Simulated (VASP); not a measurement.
# SrO (Fm-3m) in VASP: single point with PBE

Aim: the single point of SrO with PBE.

Everything below comes from runs of VASP 6.6.1. Logs are shortened: lines on timing, memory, paths and dates and some standing lists are left out, and cuts for length are marked.

### Step 1. The cell of the first run

Symmetry: Fm-3m, No. 225, cubic system. Conventional cell: a = 5.060 Å, b = 5.060 Å, c = 5.060 Å, α = 90.00°, β = 90.00°, γ = 90.00°. Sr (site symmetry m-3m) has 6 O at 2.53 Å within 3.3 Å. Within 3.3 Å of O (site symmetry m-3m) lie 6 Sr at 2.53 Å.

### Step 2. Single point, PBE

Contents of POSCAR:

```
SrO
1.0
    0.0000000000      2.5302430000      2.5302430000
    2.5302430000      0.0000000000      2.5302430000
    2.5302430000      2.5302430000      0.0000000000
Sr O
1 1
Direct
    0.0000000000      0.0000000000      0.0000000000
    0.5000000000      0.5000000000      0.5000000000
```

Contents of INCAR.step1:

```
PREC     = Accurate       # precision mode
ENCUT    = 520            # plane-wave cutoff, eV
EDIFF    = 1E-6           # SCF threshold, eV
ISMEAR   = -1             # smearing method
SIGMA    = 0.1            # smearing width, eV
LREAL    = F              # projectors in reciprocal space
LASPH    = T              # aspherical terms in the spheres
NELM     = 120            # most SCF steps
ALGO     = Normal         # electronic algorithm
ISIF     = 2              # what is computed and relaxed
LWAVE    = F              # write WAVECAR
LCHARG   = T              # write CHGCAR
GGA      = PE             # functional
NBANDS   = 15             # bands
GGA_COMPAT= F            
NEDOS    = 2001           # points of the DOS
LORBIT   = 11             # projections on sites
```

Contents of KPOINTS.step1:

```
Automatic mesh
0
Gamma
  9 9 9
```

Contents of INCAR.step2:

```
PREC     = Accurate       # precision mode
ENCUT    = 520            # plane-wave cutoff, eV
EDIFF    = 1E-6           # SCF threshold, eV
ISMEAR   = -5             # smearing method
SIGMA    = 0.1            # smearing width, eV
LREAL    = F              # projectors in reciprocal space
LASPH    = T              # aspherical terms in the spheres
NELM     = 120            # most SCF steps
ALGO     = Normal         # electronic algorithm
ISIF     = 2              # what is computed and relaxed
LWAVE    = F              # write WAVECAR
LCHARG   = F              # write CHGCAR
GGA      = PE             # functional
LORBIT   = 11             # projections on sites
NEDOS    = 1001           # points of the DOS
ICHARG   = 11             # starting density
GGA_COMPAT= F
```

Contents of KPOINTS.step2:

```
Automatic mesh
0
Gamma
  14 14 14
```

Potentials or basis: VASP PAW PBE potentials, release 64 (Sr_sv, O).

Command:

```
$ cat potpaw_PBE.64/Sr_sv/POTCAR potpaw_PBE.64/O/POTCAR > POTCAR
$ cp INCAR.step1 INCAR
$ cp KPOINTS.step1 KPOINTS
$ mpirun -np 1 vasp_std > vasp.out
$ cp INCAR.step2 INCAR
$ cp KPOINTS.step2 KPOINTS
$ mpirun -np 1 vasp_std > vasp.out
```

OUTCAR:

```text
PREC = Accurate
   ENCUT = 520
   EDIFF = 1E-6
   ISMEAR = -5
   LREAL = F
   LASPH = T
   NELM = 120
   ISIF = 2
   GGA = PE
   LORBIT = 11
   ICHARG = 11

 ion  position               nearest neighbor table
   1  0.000  0.000  0.000-   2 2.53   2 2.53   2 2.53   2 2.53   2 2.53   2 2.53
   2  0.500  0.500  0.500-   1 2.53   1 2.53   1 2.53   1 2.53   1 2.53   1 2.53

  LATTYP: Found a face centered cubic cell.
 ALAT       =     5.0604860000

  Lattice vectors:

 A1 = (   0.0000000000,   2.5302430000,   2.5302430000)
 A2 = (   2.5302430000,   0.0000000000,   2.5302430000)
 A3 = (   2.5302430000,   2.5302430000,   0.0000000000)

Analysis of symmetry for initial positions (statically):
=====================================================================
 Subroutine PRICEL returns:
 Original cell was already a primitive cell.

 Routine SETGRP: Setting up the symmetry group for a
 face centered cubic supercell.

 Subroutine GETGRP returns: Found 48 space group operations
 (whereof 48 operations were pure point group operations)
 out of a pool of 48 trial point group operations.

The static configuration has the point symmetry O_h .

Analysis of symmetry for dynamics (positions and initial velocities):
=====================================================================
 Subroutine PRICEL returns:
 Original cell was already a primitive cell.

 Routine SETGRP: Setting up the symmetry group for a
 face centered cubic supercell.

 Subroutine GETGRP returns: Found 48 space group operations
 (whereof 48 operations were pure point group operations)
 out of a pool of 48 trial point group operations.

The dynamic configuration has the point symmetry O_h .

 Subroutine INISYM returns: Found 48 space group operations
 (whereof 48 operations are pure point group operations),
 and found     1 'primitive' translations

----------------------------------------------------------------------------------------

                                     Primitive cell

  volume of cell :      32.3979

  direct lattice vectors                    reciprocal lattice vectors
     0.000000000  2.530243000  2.530243000    -0.197609479  0.197609479  0.197609479
     2.530243000  0.000000000  2.530243000     0.197609479 -0.197609479  0.197609479
     2.530243000  2.530243000  0.000000000     0.197609479  0.197609479 -0.197609479

  length of vectors
     3.578303967  3.578303967  3.578303967     0.342269657  0.342269657  0.342269657

  position of ions in fractional coordinates (direct lattice)
     0.000000000  0.000000000  0.000000000
     0.500000000  0.500000000  0.500000000

  ion indices of the primitive-cell ions
   primitive index   ion index
                 1           1
                 2           2

----------------------------------------------------------------------------------------

 KPOINTS: Automatic mesh

Automatic generation of k-mesh.
 Grid dimensions read from file:
 generate k-points for:   14   14   14

 Generating k-lattice:

  Cartesian coordinates                     Fractional coordinates (reciprocal lattice)
    -0.014114963  0.014114963  0.014114963     0.071428571  0.000000000  0.000000000
     0.014114963 -0.014114963  0.014114963     0.000000000  0.071428571  0.000000000
     0.014114963  0.014114963 -0.014114963     0.000000000  0.000000000  0.071428571

  Length of vectors
     0.024447833  0.024447833  0.024447833

  Shift w.r.t. Gamma in fractional coordinates (k-lattice)
     0.000000000  0.000000000  0.000000000

 TETIRR: Found    389 inequivalent tetrahedra from    16464

 Subroutine IBZKPT returns following result:
 ===========================================

 Found    104 irreducible k-points:

 Following reciprocal coordinates:
            Coordinates               Weight
  0.000000  0.000000  0.000000      1.000000
  0.071429  0.000000  0.000000      8.000000
  0.142857  0.000000  0.000000      8.000000
  0.214286  0.000000  0.000000      8.000000
  0.285714  0.000000  0.000000      8.000000
  0.357143  0.000000  0.000000      8.000000
[... 16 lines left out ...]
  0.214286  0.142857  0.000000     24.000000
  0.285714  0.142857  0.000000     24.000000
 [... further k-points ...]
   k-points           NKPTS =    104   k-points in BZ     NKDIM =    104   number of bands    NBANDS=     12
   number of dos      NEDOS =   1001   number of ions     NIONS =      2
   total plane-waves  NPLWV =  21952
   dimension x,y,z NGX =    28 NGY =   28 NGZ =   28
   dimension x,y,z NGXF=    56 NGYF=   56 NGZF=   56
   ions per type =               1   1
   NGX,Y,Z   is equivalent  to a cutoff of  13.01, 13.01, 13.01 a.u.
   NGXF,Y,Z  is equivalent  to a cutoff of  26.02, 26.02, 26.02 a.u.
 SYSTEM =  unknown system
   PREC   = accura    normal or accurate (medium, high low for compatibility)
   ISTART =      0    job   : 0-new  1-cont  2-samecut
   ICHARG =     11    charge: 1-file 2-atom 10-const
   ISPIN  =      1    spin polarized calculation?
   LNONCOLLINEAR =      F non collinear calculations
   LSORBIT =      F    spin-orbit coupling
   LASPH  =      T    aspherical Exc in radial PAW
   ENCUT  =  520.0 eV  38.22 Ry    6.18 a.u.   6.65  6.65  6.65*2*pi/ulx,y,z
   NELM   =    120;   NELMIN=  2; NELMDL=  0     # of ELM steps
   EDIFF  = 0.1E-05   stopping-criterion for ELM
   LREAL  =      F    real-space projection
   EDIFFG = 0.1E-04   stopping-criterion for IOM
   NSW    =      0    number of steps for IOM
   IBRION =     -1    ionic relax: 0-MD 1-quasi-New 2-CG
   NFREE  =      0    steps in history (QN), initial steepest desc. (CG)
   ISIF   =      2    stress and relaxation
   ISYM   =      2    0-nonsym 1-usesym 2-fastsym
   POTIM  = 0.5000    time-step for ionic-motion
   TEBEG  =    0.0;   TEEND  =   0.0 temperature during run
   PSTRESS=    0.0 pullay stress
   NELECT =      16.0000    total number of electrons
   NUPDOWN=      -1.0000    fix difference up-down
   EMIN   =  10.00;   EMAX   =-10.00  energy-range for DOS
   EFERMI =   0.00;   METHOD = LEGACY
   ISMEAR =    -5;   SIGMA  =   0.10  broadening in eV -4-tet -1-fermi 0-gaus
   EFERMI_NEDOS =   21; number of points for ismear=-14 and -15
   IALGO  =     38    algorithm
   IMIX   =      4    mixing-type and parameters
     AMIX     =   0.40;   BMIX     =  1.00
     AMIX_MAG =   1.60;   BMIX_MAG =  1.00
  volume/ion in A,a.u.               =      16.20       109.32
  Fermi-wavevector in a.u.,A,eV,Ry     =   1.294025  2.445352 22.782958  1.674500
  Thomas-Fermi vector in A             =   2.425634
   LORBIT       =     11    0 simple, 1 ext, 2 COOP (PROOUT), +10 PAW based schemes
   GGA     = PE    functional components
   LHFCALC =     F    Hartree Fock is set to
   AEXX    =    0.0000 exact exchange contribution
   IVDW    =     0    specifies the selected vdW correction
   LEPSILON=     F    determine dielectric tensor
   LRPA    =     F    only Hartree local field effects (RPA)
 non-spin polarized calculation
 Fermi weights with tetrahedron method with Bloechl corrections
  energy-cutoff  :      520.00
  volume of cell :       32.40
 maximum number of plane-waves:       893

 number of electron      15.9999996 magnetization

 Free energy of the ion-electron system (eV)
  ---------------------------------------------------
  ext. energy  EPLUGINS =         0.00000000
  ---------------------------------------------------
  free energy    TOTEN  =       -11.98164947 eV

  energy without entropy =      -11.98164947  energy(sigma->0) =      -11.98164947

 E-fermi :   1.9320     XC(G=0): -10.2553

 val. band max:        1.8971825647   @ k =   0.0000   0.0000   0.0000
 cond. band min:       5.1284297059   @ k =   0.5000   0.5000   0.0000
 fundamental gap:      3.2312471412
 Fermi energy:         1.9319520735

 k-point     1 :       0.0000    0.0000    0.0000
  band No.  band energies     occupation
      1     -30.3307      2.00000
      2     -13.2540      2.00000
      3     -11.9134      2.00000
      4     -11.9134      2.00000
      5     -11.9134      2.00000
      6       1.8972      2.00000
      7       1.8972      2.00000
      8       1.8972      2.00000
      9       6.2341      0.00000
     10       8.2103      0.00000
     11       8.2103      0.00000
     12       8.2103      0.00000

 k-point     2 :       0.0714    0.0000    0.0000
  band No.  band energies     occupation
      1     -30.3224      2.00000
      2     -13.3954      2.00000
      3     -11.9180      2.00000
      4     -11.9180      2.00000
      5     -11.7917      2.00000
      6       1.7284      2.00000
      7       1.8223      2.00000
      8       1.8223      2.00000
      9       6.4852      0.00000
     10       8.1470      0.00000
     11       8.3172      0.00000
     12       8.3172      0.00000

 k-point     3 :       0.1429    0.0000    0.0000
  band No.  band energies     occupation
      1     -30.2992      2.00000
      2     -13.7099      2.00000
      3     -11.9308      2.00000
      4     -11.9308      2.00000
      5     -11.5329      2.00000
      6       1.3164      2.00000
      7       1.6227      2.00000
      8       1.6227      2.00000
      9       7.1382      0.00000
     10       8.0366      0.00000
     11       8.6291      0.00000
     12       8.6291      0.00000
[... 286 lines left out ...]
 k-point    23 :       0.2143    0.1429    0.0000
  band No.  band energies     occupation
      1     -30.2638      2.00000
      2     -13.9248      2.00000
      3     -12.0325      2.00000
      4     -12.0216      2.00000
      5     -11.3412      2.00000
      6       0.6723      2.00000
      7       1.6818      2.00000
      8       1.7224      2.00000
      9       7.0796      0.00000
     10       7.6745      0.00000
     11       9.5439      0.00000
     12       9.5949      0.00000

 k-point    24 :       0.2857    0.1429    0.0000
  band No.  band energies     occupation
      1     -30.2309      2.00000
      2     -14.1637      2.00000
      3     -12.0630      2.00000
      4     -12.0418      2.00000
      5     -11.2201      2.00000
      6       0.4516      2.00000
      7       1.4059      2.00000
      8       1.5337      2.00000
      9       7.0778      0.00000
     10       8.3985      0.00000
     11      10.0292      0.00000
     12      10.1760      0.00000

 [... further k-points ...]

------------------------ aborting loop because EDIFF is reached ----------------------------------------

  FORCE on cell =-STRESS in cart. coord.  units (eV):
  Direction    XX          YY          ZZ          XY          YZ          ZX
  --------------------------------------------------------------------------------------
  -------------------------------------------------------------------------------------
  Total        1.7521870      1.7521870      1.7521870      0.0000000     -0.0000000      0.0000000
  in kB       86.6511518     86.6511518     86.6511518      0.0000000     -0.0000000      0.0000000
  external PRESSURE =      86.6511518 kB  Pullay stress =       0.0000000 kB

 VOLUME and BASIS-vectors are now :
 -----------------------------------------------------------------------------
  energy-cutoff  :      520.00
  volume of cell :       32.40
      direct lattice vectors                 reciprocal lattice vectors
     0.000000000  2.530243000  2.530243000    -0.197609479  0.197609479  0.197609479
     2.530243000  0.000000000  2.530243000     0.197609479 -0.197609479  0.197609479
     2.530243000  2.530243000  0.000000000     0.197609479  0.197609479 -0.197609479

 POSITION                                       TOTAL-FORCE (eV/Angst)
 -----------------------------------------------------------------------------------
      0.00000      0.00000      0.00000        -0.000000     -0.000000     -0.000000
      2.53024      2.53024      2.53024         0.000000      0.000000      0.000000
 -----------------------------------------------------------------------------------
    total drift:                                0.000000      0.000000      0.000000

  FREE ENERGIE OF THE ION-ELECTRON SYSTEM (eV)
  ---------------------------------------------------
  free  energy   TOTEN  =       -11.9816494678 eV

  energy  without entropy=      -11.9816494678  energy(sigma->0) =      -11.98164947

 total charge

# of ion       s       p       d       tot
------------------------------------------
    1        2.020   5.827   0.281   8.128
    2        1.554   3.443   0.000   4.997
--------------------------------------------------
tot          3.574   9.270   0.281  13.125
```

Wall time 34 s (1 thread of Intel Xeon 8481C, shared host); peak memory 0.18 GiB.

What came out:

```yaml
Valence_electrons_inside_the_program's_atomic_spheres: Sr 8.13; O 5.00
```
